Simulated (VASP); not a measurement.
# MoS2 (P6_3/mmc) in VASP: further runs

MoS2 is run at these levels: LDA; tasks: single point.

Program: VASP 6.6.1. These are calculated values, not measurements. Logs are shortened: lines on timing, memory, paths and dates and some standing lists are left out, and cuts for length are marked.

## 1. The cell of the first run

It takes space group P6_3/mmc (No. 194, hexagonal). The conventional cell has a = 3.060 Å, b = 3.060 Å, c = 12.175 Å, α = 90.00°, β = 90.00°, γ = 120.00°. Mo (site symmetry -6m2) has 6 S at 2.37 Å and 6 Mo at 3.06 Å within 3.1 Å. Within 3.2 Å of S (site symmetry 3m) lie 3 Mo at 2.37 Å and 7 S at 3.06 to 3.15 Å.

## 2. Single point, LDA (film at in-plane strain -0.02)

File INCAR:

```
  ALGO = Normal
  EDIFF = 1E-6
  ENCUT = 500
  GGA = CA
  GGA_COMPAT = False
  ISIF = 2
  ISMEAR = 0
  LASPH = True
  LCHARG = True
  LELF = True
  LREAL = False
  LVHAR = True
  LWAVE = False
  NBANDS = 35
  NELM = 120
  PREC = Accurate
  SIGMA = 0.01
```

File KPOINTS:

```
k-points
0
Gamma
  6 6 2
```

File POSCAR:

```
MoS2
1.0
    3.0597251332      0.0000000000      0.0000000000
   -1.5298625666      2.6497996940      0.0000000000
    0.0000000000      0.0000000000     12.1750400313
Mo S
2 4
Direct
    0.3333333333      0.6666666667      0.2500000000
    0.6666666667      0.3333333333      0.7500000000
    0.3333333333      0.6666666667      0.6204829849
    0.6666666667      0.3333333333      0.1204829849
    0.3333333333      0.6666666667      0.8795170151
    0.6666666667      0.3333333333      0.3795170151
```

Potentials or basis: VASP PAW LDA potentials, release 64 (Mo_sv, S).

Command:

```console
cat potpaw_LDA.64/Mo_sv/POTCAR potpaw_LDA.64/S/POTCAR > POTCAR
mpirun -np 1 vasp_std > vasp.out
```

OUTCAR:

```text
EDIFF = 1E-6
   ENCUT = 500
   GGA = CA
   ISIF = 2
   ISMEAR = 0
   LASPH = True
   LREAL = False
   NELM = 120
   PREC = Accurate

 ion  position               nearest neighbor table
   1  0.333  0.667  0.250-   4 2.37   6 2.37   4 2.37   6 2.37   4 2.37   6 2.37
   2  0.667  0.333  0.750-   3 2.37   5 2.37   3 2.37   5 2.37   3 2.37   5 2.37
   3  0.333  0.667  0.620-   2 2.37   2 2.37   2 2.37
   4  0.667  0.333  0.120-   1 2.37   1 2.37   1 2.37
   5  0.333  0.667  0.880-   2 2.37   2 2.37   2 2.37
   6  0.667  0.333  0.380-   1 2.37   1 2.37   1 2.37

  LATTYP: Found a hexagonal cell.
 ALAT       =     3.0597251332
 C/A-ratio  =     3.9791286803

  Lattice vectors:

 A1 = (   3.0597251332,   0.0000000000,   0.0000000000)
 A2 = (  -1.5298625666,   2.6497996940,   0.0000000000)
 A3 = (   0.0000000000,   0.0000000000,  12.1750400313)

Analysis of symmetry for initial positions (statically):
=====================================================================
 Subroutine PRICEL returns:
 Original cell was already a primitive cell.

 Routine SETGRP: Setting up the symmetry group for a
 hexagonal supercell.

 Subroutine GETGRP returns: Found 24 space group operations
 (whereof 12 operations were pure point group operations)
 out of a pool of 24 trial point group operations.

The static configuration has the point symmetry D_3d.
 The point group associated with its full space group is D_6h.

Analysis of symmetry for dynamics (positions and initial velocities):
=====================================================================
 Subroutine PRICEL returns:
 Original cell was already a primitive cell.

 Routine SETGRP: Setting up the symmetry group for a
 hexagonal supercell.

 Subroutine GETGRP returns: Found 24 space group operations
 (whereof 12 operations were pure point group operations)
 out of a pool of 24 trial point group operations.

The dynamic configuration has the point symmetry D_3d.
 The point group associated with its full space group is D_6h.

 Subroutine INISYM returns: Found 24 space group operations
 (whereof 12 operations are pure point group operations),
 and found     1 'primitive' translations

----------------------------------------------------------------------------------------

                                     Primitive cell

  volume of cell :      98.7111

  direct lattice vectors                    reciprocal lattice vectors
     3.059725133  0.000000000  0.000000000     0.326826743  0.188693508  0.000000000
    -1.529862567  2.649799694  0.000000000     0.000000000  0.377387016  0.000000000
     0.000000000  0.000000000 12.175040031     0.000000000  0.000000000  0.082135254

  length of vectors
     3.059725133  3.059725133 12.175040031     0.377387016  0.377387016  0.082135254

  position of ions in fractional coordinates (direct lattice)
     0.333333333  0.666666667  0.250000000
     0.666666667  0.333333333  0.750000000
     0.333333333  0.666666667  0.620482985
     0.666666667  0.333333333  0.120482985
     0.333333333  0.666666667  0.879517015
     0.666666667  0.333333333  0.379517015

  ion indices of the primitive-cell ions
   primitive index   ion index
                 1           1
                 2           2
                 3           3
                 4           4
                 5           5
                 6           6

----------------------------------------------------------------------------------------

 KPOINTS: k-points

Automatic generation of k-mesh.
 Grid dimensions read from file:
 generate k-points for:    6    6    2

 Generating k-lattice:

  Cartesian coordinates                     Fractional coordinates (reciprocal lattice)
     0.054471124  0.031448918  0.000000000     0.166666667  0.000000000  0.000000000
     0.000000000  0.062897836  0.000000000     0.000000000  0.166666667  0.000000000
     0.000000000  0.000000000  0.041067627     0.000000000  0.000000000  0.500000000

  Length of vectors
     0.062897836  0.062897836  0.041067627

  Shift w.r.t. Gamma in fractional coordinates (k-lattice)
     0.000000000  0.000000000  0.000000000

 Subroutine IBZKPT returns following result:
 ===========================================

 Found     14 irreducible k-points:

 Following reciprocal coordinates:
            Coordinates               Weight
  0.000000  0.000000  0.000000      1.000000
  0.166667  0.000000  0.000000      6.000000
  0.333333  0.000000  0.000000      6.000000
  0.500000  0.000000  0.000000      3.000000
  0.166667  0.166667  0.000000      6.000000
  0.333333  0.166667  0.000000     12.000000
  0.333333  0.333333  0.000000      2.000000
  0.000000  0.000000  0.500000      1.000000
  0.166667  0.000000  0.500000      6.000000
  0.333333  0.000000  0.500000      6.000000
  0.500000  0.000000  0.500000      3.000000
  0.166667  0.166667  0.500000      6.000000
  0.333333  0.166667  0.500000     12.000000
  0.333333  0.333333  0.500000      2.000000
   k-points           NKPTS =     14   k-points in BZ     NKDIM =     14   number of bands    NBANDS=     35
   number of dos      NEDOS =    301   number of ions     NIONS =      6
   total plane-waves  NPLWV =  51840
   dimension x,y,z NGX =    24 NGY =   24 NGZ =   90
   dimension x,y,z NGXF=    48 NGYF=   48 NGZF=  180
   ions per type =               2   4
   NGX,Y,Z   is equivalent  to a cutoff of  13.04, 13.04, 12.29 a.u.
   NGXF,Y,Z  is equivalent  to a cutoff of  26.08, 26.08, 24.58 a.u.
 SYSTEM =  unknown system
   PREC   = accura    normal or accurate (medium, high low for compatibility)
   ISTART =      0    job   : 0-new  1-cont  2-samecut
   ICHARG =      2    charge: 1-file 2-atom 10-const
   ISPIN  =      1    spin polarized calculation?
   LNONCOLLINEAR =      F non collinear calculations
   LSORBIT =      F    spin-orbit coupling
   LASPH  =      T    aspherical Exc in radial PAW
   ENCUT  =  500.0 eV  36.75 Ry    6.06 a.u.   5.58  5.58 22.20*2*pi/ulx,y,z
   NELM   =    120;   NELMIN=  2; NELMDL= -5     # of ELM steps
   EDIFF  = 0.1E-05   stopping-criterion for ELM
   LREAL  =      F    real-space projection
   EDIFFG = 0.1E-04   stopping-criterion for IOM
   NSW    =      0    number of steps for IOM
   IBRION =     -1    ionic relax: 0-MD 1-quasi-New 2-CG
   NFREE  =      0    steps in history (QN), initial steepest desc. (CG)
   ISIF   =      2    stress and relaxation
   ISYM   =      2    0-nonsym 1-usesym 2-fastsym
   POTIM  = 0.5000    time-step for ionic-motion
   TEBEG  =    0.0;   TEEND  =   0.0 temperature during run
   PSTRESS=    0.0 pullay stress
   NELECT =      52.0000    total number of electrons
   NUPDOWN=      -1.0000    fix difference up-down
   EMIN   =  10.00;   EMAX   =-10.00  energy-range for DOS
   EFERMI =   0.00;   METHOD = LEGACY
   ISMEAR =     0;   SIGMA  =   0.01  broadening in eV -4-tet -1-fermi 0-gaus
   EFERMI_NEDOS =   21; number of points for ismear=-14 and -15
   IALGO  =     38    algorithm
   IMIX   =      4    mixing-type and parameters
     AMIX     =   0.40;   BMIX     =  1.00
     AMIX_MAG =   1.60;   BMIX_MAG =  1.00
  volume/ion in A,a.u.               =      16.45       111.02
  Fermi-wavevector in a.u.,A,eV,Ry     =   1.322170  2.498539 23.784803  1.748134
  Thomas-Fermi vector in A             =   2.451871
   LORBIT       =      0    0 simple, 1 ext, 2 COOP (PROOUT), +10 PAW based schemes
   GGA     = CA    functional components
   LHFCALC =     F    Hartree Fock is set to
   AEXX    =    0.0000 exact exchange contribution
   IVDW    =     0    specifies the selected vdW correction
   LEPSILON=     F    determine dielectric tensor
   LRPA    =     F    only Hartree local field effects (RPA)
 non-spin polarized calculation
 Gauss-broadening in eV      SIGMA  =   0.01
  energy-cutoff  :      500.00
  volume of cell :       98.71
 maximum number of plane-waves:      2552
 NGX is ok and might be reduce to    24

 number of electron      52.0000001 magnetization

 Free energy of the ion-electron system (eV)
  ---------------------------------------------------
  ext. energy  EPLUGINS =         0.00000000
  ---------------------------------------------------
  free energy    TOTEN  =       -48.87457771 eV

  energy without entropy =      -48.87457771  energy(sigma->0) =      -48.87457771

 E-fermi :   8.4711     XC(G=0): -11.5437

 val. band max:        8.2904822606   @ k =   0.0000   0.0000   0.0000
 cond. band min:       9.1084867394   @ k =   0.1667   0.1667   0.0000
 fundamental gap:      0.8180044789
 Fermi energy:         8.4710944611

 k-point     1 :       0.0000    0.0000    0.0000
  band No.  band energies     occupation
      1     -52.6349      2.00000
      2     -52.6349      2.00000
      3     -27.0783      2.00000
      4     -27.0782      2.00000
      5     -26.6891      2.00000
      6     -26.6891      2.00000
[... 27 lines left out ...]
     34      11.1420      0.00000
     35      14.5154      0.00000

 k-point     2 :       0.1667    0.0000    0.0000
  band No.  band energies     occupation
      1     -52.6188      2.00000
      2     -52.6187      2.00000
      3     -27.0491      2.00000
      4     -27.0489      2.00000
      5     -26.8341      2.00000
      6     -26.8341      2.00000
[... 27 lines left out ...]
     34      11.5428      0.00000
     35      16.0472      0.00000

 k-point     3 :       0.3333    0.0000    0.0000
  band No.  band energies     occupation
      1     -52.5862      2.00000
      2     -52.5862      2.00000
      3     -27.1155      2.00000
      4     -27.1155      2.00000
      5     -26.9901      2.00000
      6     -26.9900      2.00000
[... 27 lines left out ...]
     34      12.3669      0.00000
     35      15.1411      0.00000
[... 343 lines left out ...]
 k-point    13 :       0.3333    0.1667    0.5000
  band No.  band energies     occupation
      1     -52.5699      2.00000
      2     -52.5699      2.00000
      3     -27.1819      2.00000
      4     -27.1819      2.00000
      5     -26.9604      2.00000
      6     -26.9604      2.00000
[... 27 lines left out ...]
     34      12.5338      0.00000
     35      15.1034      0.00000

 k-point    14 :       0.3333    0.3333    0.5000
  band No.  band energies     occupation
      1     -52.5617      2.00000
      2     -52.5617      2.00000
      3     -27.1113      2.00000
      4     -27.1113      2.00000
      5     -27.0517      2.00000
      6     -27.0517      2.00000
[... 27 lines left out ...]
     34      13.0641      0.00000
     35      15.3620      0.00000

------------------------ aborting loop because EDIFF is reached ----------------------------------------

  FORCE on cell =-STRESS in cart. coord.  units (eV):
  Direction    XX          YY          ZZ          XY          YZ          ZX
  --------------------------------------------------------------------------------------
  -------------------------------------------------------------------------------------
  Total        4.0390474      4.0390474      0.0548989     -0.0000000      0.0000000      0.0000000
  in kB       65.5576946     65.5576946      0.8910627     -0.0000000      0.0000000      0.0000000
  external PRESSURE =      44.0021507 kB  Pullay stress =       0.0000000 kB

 VOLUME and BASIS-vectors are now :
 -----------------------------------------------------------------------------
  energy-cutoff  :      500.00
  volume of cell :       98.71
      direct lattice vectors                 reciprocal lattice vectors
     3.059725133  0.000000000  0.000000000     0.326826743  0.188693508  0.000000000
    -1.529862567  2.649799694  0.000000000     0.000000000  0.377387016  0.000000000
     0.000000000  0.000000000 12.175040031     0.000000000  0.000000000  0.082135254

 POSITION                                       TOTAL-FORCE (eV/Angst)
 -----------------------------------------------------------------------------------
     -0.00000      1.76653      3.04376        -0.000000      0.000000      0.000000
      1.52986      0.88327      9.13128         0.000000     -0.000000      0.000000
     -0.00000      1.76653      7.55441        -0.000000     -0.000000     -0.016482
      1.52986      0.88327      1.46689         0.000000      0.000000     -0.016482
     -0.00000      1.76653     10.70815        -0.000000     -0.000000      0.016482
      1.52986      0.88327      4.62063         0.000000      0.000000      0.016482
 -----------------------------------------------------------------------------------
    total drift:                               -0.000000      0.000000     -0.000000

  FREE ENERGIE OF THE ION-ELECTRON SYSTEM (eV)
  ---------------------------------------------------
  free  energy   TOTEN  =       -48.8745777109 eV

  energy  without entropy=      -48.8745777109  energy(sigma->0) =      -48.87457771
```

Run time: 49 s. Hardware: 1 thread of Intel Xeon 8481C, shared host; peak memory 0.2 GiB.

What came out:

```
Free energy            : -48.8746 eV
Pressure               : 4.4 GPa
Largest force          : 0.016 eV/Å
Band gap on the k mesh : 0.82 eV (least direct gap 2.02 eV)
```

Forces in eV/Å, atoms in the order of the input:
```
Mo   0.000  0.000  0.000
Mo   0.000  0.000  0.000
S    0.000  0.000 -0.016
S    0.000  0.000 -0.016
S    0.000  0.000  0.016
S    0.000  0.000  0.016
```

Caveat: the cell differs from its parent crystal (film at in-plane strain -0.02); the stress differs along the axes, from 0 to 7 GPa.

## 3. Single point, LDA

This run uses another cell than the first one, of 16.99 Å³/atom.

File INCAR:

```
PREC = Accurate
ENCUT = 500
EDIFF = 1E-6
ISMEAR = 0
SIGMA = 0.01
LREAL = F
LASPH = T
NELM = 120
ALGO = Normal
ISIF = 2
LWAVE = F
LCHARG = T
LELF = T
LVHAR = T
NBANDS = 35
GGA_COMPAT = F
```

File KPOINTS:

```
regular mesh
0
Gamma
  6 6 2
```

File POSCAR:

```
MoS2
1.0
    3.1221685033      0.0000000000      0.0000000000
   -1.5610842516      2.7038772388      0.0000000000
    0.0000000000      0.0000000000     12.0760600819
Mo S
2 4
Direct
    0.3333333333      0.6666666667      0.2500000000
    0.6666666667      0.3333333333      0.7500000000
    0.3333333333      0.6666666667      0.6212940471
    0.6666666667      0.3333333333      0.1212940471
    0.3333333333      0.6666666667      0.8787059529
    0.6666666667      0.3333333333      0.3787059529
```

Potentials or basis: VASP PAW LDA potentials, release 64 (Mo_sv, S).

Command:

```console
cat potpaw_LDA.64/Mo_sv/POTCAR potpaw_LDA.64/S/POTCAR > POTCAR
mpirun -np 1 vasp_std > vasp.out
```

OUTCAR:

```text
PREC = Accurate
   ENCUT = 500
   EDIFF = 1E-6
   ISMEAR = 0
   LREAL = F
   LASPH = T
   NELM = 120
   ISIF = 2

 ion  position               nearest neighbor table
   1  0.333  0.667  0.250-   4 2.38   6 2.38   4 2.38   6 2.38   4 2.38   6 2.38
   2  0.667  0.333  0.750-   3 2.38   5 2.38   3 2.38   5 2.38   3 2.38   5 2.38
   3  0.333  0.667  0.621-   2 2.38   2 2.38   2 2.38
   4  0.667  0.333  0.121-   1 2.38   1 2.38   1 2.38
   5  0.333  0.667  0.879-   2 2.38   2 2.38   2 2.38
   6  0.667  0.333  0.379-   1 2.38   1 2.38   1 2.38

[... 728 lines left out ...]
  -------------------------------------------------------------------------------------
  Total        0.0676647      0.0676647      0.0320783      0.0000000      0.0000000     -0.0000000
  in kB        1.0634191      1.0634191      0.5041419      0.0000000      0.0000000     -0.0000000
  external PRESSURE =       0.8769934 kB  Pullay stress =       0.0000000 kB

 VOLUME and BASIS-vectors are now :
 -----------------------------------------------------------------------------
  energy-cutoff  :      500.00
  volume of cell :      101.95
      direct lattice vectors                 reciprocal lattice vectors
     3.122168503  0.000000000  0.000000000     0.320290208  0.184919638  0.000000000
    -1.561084252  2.703877239  0.000000000     0.000000000  0.369839276  0.000000000
     0.000000000  0.000000000 12.076060082     0.000000000  0.000000000  0.082808465

 POSITION                                       TOTAL-FORCE (eV/Angst)
 -----------------------------------------------------------------------------------
     -0.00000      1.80258      3.01902         0.000000      0.000000      0.000000
      1.56108      0.90129      9.05705        -0.000000     -0.000000      0.000000
     -0.00000      1.80258      7.50278         0.000000      0.000000     -0.017726
      1.56108      0.90129      1.46475         0.000000     -0.000000     -0.017726
     -0.00000      1.80258     10.61131        -0.000000      0.000000      0.017726
      1.56108      0.90129      4.57328        -0.000000     -0.000000      0.017726
 -----------------------------------------------------------------------------------
    total drift:                               -0.000000      0.000000     -0.000000

  FREE ENERGIE OF THE ION-ELECTRON SYSTEM (eV)
  ---------------------------------------------------
  free  energy   TOTEN  =       -48.9576561614 eV

  energy  without entropy=      -48.9576561614  energy(sigma->0) =      -48.95765616
```

stdout:

```text
POSCAR found type information on POSCAR MoS
 POSCAR found :  2 types and       6 ions
 scaLAPACK will be used
 LDA part: xc-table for (Slater(with rela. corr.)+CA(PZ))
 , standard interpolation
 POSCAR, INCAR and KPOINTS ok, starting setup
 FFT: planning ... GRIDC
 FFT: planning ... GRID_SOFT
 FFT: planning ... GRID
 WAVECAR not read
 entering main loop
```

Wall time 32 s (1 thread of Intel Xeon 8481C, shared host); peak memory 0.2 GiB.

Results:

```yaml
Free_energy: -48.9577 eV
Pressure: 0.1 GPa
Largest_force: 0.018 eV/Å
Band_gap_on_the_k_mesh: 0.74 eV (least direct gap 1.77 eV)
```

Forces in eV/Å, atoms in the order of the input:
```
Mo   0.000  0.000  0.000
Mo   0.000  0.000  0.000
S    0.000  0.000 -0.018
S    0.000  0.000 -0.018
S    0.000  0.000  0.018
S    0.000  0.000  0.018
```

A k mesh can miss the band edges.
